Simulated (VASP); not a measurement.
Ge: relaxation of cell and atoms with PBE

Ge:

```
CELL_PARAMETERS angstrom
2.26399 0.00000 0.00000
-1.13200 1.96067 0.00000
0.00000 0.00000 3.66767
ATOMIC_POSITIONS crystal
Ge 0.33333 0.66667 0.25000
Ge 0.66667 0.33333 0.75000
```

This isn't the form of Ge at room conditions, which is diamond.

```json
{"Program": "VASP 6.6.1", "Task": "relaxation of cell and atoms", "Functional": "PBE", "Potentials or basis": "VASP PAW PBE potentials, release 64 (Ge_d)", "Cutoff": "600 eV", "k mesh": "19 × 19 × 11", "Occupations": "fermi-dirac, width 0.1 eV", "Spin": "no spin polarisation", "Target pressure": "390 GPa", "Dipole correction": "no", "Further INCAR settings": "ALGO = Normal; EDIFF = 1e-06; IBRION = 2; EDIFFG = -0.005; NSW = 60; ISIF = 3"}
```

```
Relaxed volume                                             : 8.15 Å³/atom
Relaxed cell                                               : a = 2.255 Å, b = 2.255 Å, c = 3.699 Å, α = 90.00°, β = 90.00°, γ = 120.00°
Space group after relaxing (to 0.1 Å)                      : P6_3/mmc (No. 194)
Energy change on relaxing (the run minimises the enthalpy) : -19.7 meV/atom
Ionic steps                                                : 10
Pressure after relaxing                                    : 390.0 GPa
Band gap on the k mesh                                     : zero (bands 14 and 15 overlap by 19.39 eV)
```

Stress tensor (GPa, compression positive):
```
389.94   0.00   0.00
  0.00 389.94   0.00
  0.00   0.00 390.02
```

Step by step:
| step | energy change (eV) | largest force (eV/Å) | pressure (GPa) | volume (Å³) |
| --- | --- | --- | --- | --- |
| 1 | 0.0000 | 0.0000 | 391.20 | 16.28 |
| 2 | -0.3285 | 0.0000 | 379.52 | 16.42 |
| 3 | -0.1306 | 0.0000 | 386.95 | 16.33 |
| 4 | 0.5830 | 0.0000 | 410.88 | 16.05 |
| 5 | -0.0411 | 0.0000 | 389.79 | 16.30 |
| 6 | -0.0367 | 0.0000 | 390.06 | 16.29 |
| 7 | -0.0385 | 0.0000 | 390.02 | 16.29 |
| 8 | -0.0420 | 0.0000 | 389.82 | 16.30 |
| 9 | -0.0397 | 0.0000 | 389.90 | 16.29 |
| 10 | -0.0394 | 0.0000 | 389.97 | 16.29 |

Final structure:
```
CELL_PARAMETERS angstrom
2.25545 0.00000 0.00000
-1.12773 1.95328 0.00000
0.00000 0.00000 3.69866
ATOMIC_POSITIONS crystal
Ge 0.33333 0.66667 0.25000
Ge 0.66667 0.33333 0.75000
```

Levels at points of the mesh, in eV from the Fermi level:
```
           k point  band 10  band 11  band 12  band 13  band 14  band 15  band 16  band 17  band 18
(0.00, 0.00, 0.00)   -26.17   -24.12   -13.35   -10.82    14.29    14.29    15.93    16.62    16.62
```

Run time: 5 min on 1 thread of Oxide Virtual Turin-like Processor (shared host), peak memory 0.15 GiB.

Caveat: the cell is relaxed towards a set pressure, so the run minimises the enthalpy, not the energy.
